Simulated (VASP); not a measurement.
# Ba2ZnP2 in VASP: a series of runs, part 3 of 3

VASP 6.6.1. Earlier steps stand in the parts before.

### 5 Relaxation of cell and atoms, PBE

This run uses another cell than the first one, of 25.35 Å³/atom, 0.871 times its volume.

Contents of INCAR:

```
PREC = Accurate
ENCUT = 600
EDIFF = 1E-6
ISMEAR = 0
SIGMA = 0.2
LREAL = False
LASPH = True
NELM = 100
ALGO = Normal
ISIF = 3
LWAVE = False
LCHARG = False
GGA = PE
IBRION = 2
NSW = 36
EDIFFG = -0.08
```

Contents of KPOINTS:

```
regular mesh
0
Gamma
  3 3 2
```

Contents of POSCAR:

```
Ba2ZnP2
1.0
    5.4351447500      0.0000000000      0.0000000000
    0.0000000000      5.4351447500      0.0000000000
    0.0000000000      0.0000000000      8.5828674300
Ba Zn P
4 2 4
Direct
    0.7670886100      0.7670886100      0.5000000000
    0.2329113900      0.2329113900      0.5000000000
    0.7670886100      0.2329113900      0.0000000000
    0.2329113900      0.7670886100      0.0000000000
    0.5000000000      0.5000000000      0.7500000000
    0.5000000000      0.5000000000      0.2500000000
    0.2349110100      0.2349110100      0.0000000000
    0.7650889900      0.7650889900      0.0000000000
    0.2349110100      0.7650889900      0.5000000000
    0.7650889900      0.2349110100      0.5000000000
```

Potentials or basis: VASP PAW PBE potentials, release 64 (Ba_sv, Zn, P).

Launch:

```console
cat potpaw_PBE.64/Ba_sv/POTCAR potpaw_PBE.64/Zn/POTCAR potpaw_PBE.64/P/POTCAR > POTCAR
mpirun -np 1 vasp_std > vasp.out
```

OUTCAR:

```text
PREC = Accurate
   ENCUT = 600
   EDIFF = 1E-6
   ISMEAR = 0
   LREAL = False
   LASPH = True
   NELM = 100
   ISIF = 3
   GGA = PE
   IBRION = 2
   NSW = 36
   EDIFFG = -0.08

 ion  position               nearest neighbor table
   1  0.767  0.767  0.500-   9 2.54  10 2.54  10 2.89   9 2.89   5 2.97   6 2.97   2 3.58   2 3.85
                             2 3.85   2 4.11
   2  0.233  0.233  0.500-   9 2.54  10 2.54  10 2.89   9 2.89   5 2.97   6 2.97   1 3.58   1 3.85
                             1 3.85   1 4.11
   3  0.767  0.233  0.000-   7 2.54   8 2.54   8 2.89   7 2.89   6 2.97   5 2.97   4 3.58   4 3.85
                             4 3.85   4 4.11
   4  0.233  0.767  0.000-   7 2.54   8 2.54   8 2.89   7 2.89   6 2.97   5 2.97   3 3.58   3 3.85
                             3 3.85   3 4.11
   5  0.500  0.500  0.750-   7 2.96   8 2.96   9 2.96  10 2.96   1 2.97   2 2.97   3 2.97   4 2.97

   6  0.500  0.500  0.250-   7 2.96   8 2.96   9 2.96  10 2.96   1 2.97   2 2.97   3 2.97   4 2.97

   7  0.235  0.235  0.000-   3 2.54   4 2.54   3 2.89   4 2.89   5 2.96   6 2.96
   8  0.765  0.765  0.000-   3 2.54   4 2.54   3 2.89   4 2.89   5 2.96   6 2.96
   9  0.235  0.765  0.500-   1 2.54   2 2.54   1 2.89   2 2.89   6 2.96   5 2.96
  10  0.765  0.235  0.500-   1 2.54   2 2.54   1 2.89   2 2.89   6 2.96   5 2.96

  LATTYP: Found a simple tetragonal cell.
 ALAT       =     5.4351447500
 C/A-ratio  =     1.5791423825

[... 177 lines left out ...]
  ext. energy  EPLUGINS =         0.00000000
  ---------------------------------------------------
  free energy    TOTEN  =       -24.33954629 eV

  energy without entropy =      -24.25424005  energy(sigma->0) =      -24.29689317

------------------------ aborting loop because EDIFF is reached ----------------------------------------

  FORCE on cell =-STRESS in cart. coord.  units (eV):
  Direction    XX          YY          ZZ          XY          YZ          ZX
  --------------------------------------------------------------------------------------
  -------------------------------------------------------------------------------------
  Total       56.3206583     56.3206583      2.0187519      0.0000000      0.0000000      0.0000000
  in kB      355.8964620    355.8964620     12.7567164      0.0000000      0.0000000      0.0000000
  external PRESSURE =     241.5165468 kB  Pullay stress =       0.0000000 kB
[... 766 lines left out ...]
     49       6.4173      0.00000
     50       6.9040      0.00000

[... ionic steps 4 to 11 ...]

--------------------------------------- Ionic step       12  -------------------------------------------

 number of electron      84.0000056 magnetization

------------------------ aborting loop because EDIFF is reached ----------------------------------------
[... 83 lines left out ...]
--------------------------------------- Ionic step       14  -------------------------------------------

 number of electron      84.0000001 magnetization

 Free energy of the ion-electron system (eV)
  ---------------------------------------------------
  ext. energy  EPLUGINS =         0.00000000
  ---------------------------------------------------
  free energy    TOTEN  =       -39.74362780 eV

  energy without entropy =      -39.74091993  energy(sigma->0) =      -39.74227387

 E-fermi :   3.1828     XC(G=0):  -8.9314

 val. band max:        2.8002982539   @ k =   0.0000   0.0000   0.0000
 cond. band min:       3.5017231093   @ k =   0.0000   0.0000   0.0000
 fundamental gap:      0.7014248555
 Fermi energy:         3.1827817501
[... 353 lines left out ...]
  FREE ENERGIE OF THE ION-ELECTRON SYSTEM (eV)
  ---------------------------------------------------
  free  energy   TOTEN  =       -39.7436277992 eV

  energy  without entropy=      -39.7409199346  energy(sigma->0) =      -39.74227387

 reached required accuracy - stopping structural energy minimisation
```

Wall time 16 min (1 thread of AMD EPYC 9R14 (Zen 4), shared host); peak memory 0.45 GiB.

Results:

| Property | Result |
| --- | --- |
| Free energy | -39.7436 eV |
| Relaxed volume | 29.62 Å³/atom |
| Relaxed cell | a = 6.788 Å, b = 6.788 Å, c = 6.428 Å, α = 90.00°, β = 90.00°, γ = 90.00° |
| Space group after relaxing (to 0.05 Å) | P4_2/mcm (No. 132) |
| Energy gained by relaxing | 1540.4 meV/atom |
| Ionic steps | 14 |
| Pressure after relaxing | -0.2 GPa |
| Largest force after relaxing | 0.063 eV/Å |
| Band gap on the k mesh | 0.70 eV, direct |

Forces on the atoms (eV/Å):
```
Ba   0.045  0.045  0.000
Ba  -0.045 -0.045  0.000
Ba   0.045 -0.045  0.000
Ba  -0.045  0.045  0.000
Zn   0.000  0.000  0.000
Zn   0.000  0.000  0.000
P    0.025  0.025  0.000
P   -0.025 -0.025  0.000
P    0.025 -0.025  0.000
P   -0.025  0.025  0.000
```

Stress tensor (GPa, compression positive):
```
-0.36  0.00  0.00
 0.00 -0.36  0.00
 0.00  0.00 -0.01
```

The path:
| step | energy change (eV) | largest force (eV/Å) | pressure (GPa) | volume (Å³) |
| --- | --- | --- | --- | --- |
| 1 | 0.0000 | 4.2236 | 24.15 | 253.54 |
| 2 | -10.2172 | 0.9447 | -4.36 | 414.04 |
| 3 | -10.8843 | 0.9811 | -1.42 | 364.63 |
| 4 | -10.8846 | 0.9717 | -1.62 | 367.06 |
| 5 | -11.6878 | 0.9627 | -1.80 | 353.51 |
| 6 | -14.2601 | 1.0091 | -0.97 | 311.39 |
| 7 | -3.2907 | 2.1305 | 37.23 | 219.82 |
| 8 | -14.7737 | 0.9715 | -0.08 | 300.62 |
| 9 | -14.8770 | 0.9640 | 4.86 | 272.94 |
| 10 | -15.1018 | 0.9492 | 2.09 | 285.22 |
| 11 | -15.0990 | 0.9481 | 2.52 | 282.93 |
| 12 | -15.2516 | 0.3185 | -1.07 | 302.73 |
| 13 | -15.3563 | 0.1268 | 0.13 | 294.76 |
| 14 | -15.4041 | 0.0631 | -0.24 | 296.19 |

Final structure:
```
Ba Zn P
1.0
     6.78782    0.00000    0.00000
     0.00000    6.78782    0.00000
     0.00000    0.00000    6.42841
Ba Zn P
4 2 4
Direct
  0.78182 0.78182 0.50000
  0.21818 0.21818 0.50000
  0.78182 0.21818 0.00000
  0.21818 0.78182 0.00000
  0.50000 0.50000 0.75000
  0.50000 0.50000 0.25000
  0.29494 0.29494 0.00000
  0.70506 0.70506 0.00000
  0.29494 0.70506 0.50000
  0.70506 0.29494 0.50000
```

Caveat: the volume moved by over 15 % at a fixed basis, so the end points are rough; spin-orbit coupling is left out, which moves the levels of the heavy elements; the relaxation stopped at a loose force limit of 0.08 eV/Å, so its end isn't a converged minimum.

### 6 Summary

```tsv
task	cell	k mesh	cutoff (eV)	smearing	gap on the mesh (eV)	pressure (GPa)	largest force (eV/Å)
single point	a = 6.464, b = 6.712, c = 6.712 Å, 10 atoms	2 × 2 × 2	520	gaussian 0.1 eV	0.71	0.5	0.26
single point	a = 6.741, b = 6.741, c = 6.436 Å, 10 atoms	3 × 3 × 2	520	gaussian 0.2 eV	0.74	0.4	0.16
single point	a = 6.399, b = 6.723, c = 6.721 Å, angles 89.9, 90.0, 89.9°, 10 atoms	2 × 2 × 2	520	gaussian 0.1 eV	0.69	0.6	0.08
relaxation of cell and atoms	relaxed from a = 5.435, b = 5.435, c = 8.583 Å, 10 atoms	3 × 3 × 2	600	gaussian 0.2 eV	0.70	-0.2	0.06
```

Alike in all rows: level PBE; potentials or basis VASP PAW PBE potentials, release 64 (Ba_sv, Zn, P); no spin polarisation.

Caveats: some runs use coarse meshes; spin-orbit coupling is left out, which moves the levels of the heavy elements; the volume moved by over 15 % at a fixed basis, so the end points are rough (some runs); the relaxation stopped at a loose force limit of 0.08 eV/Å, so its end isn't a converged minimum (some runs).

Absolute energies hang on the potentials; compare differences alone.
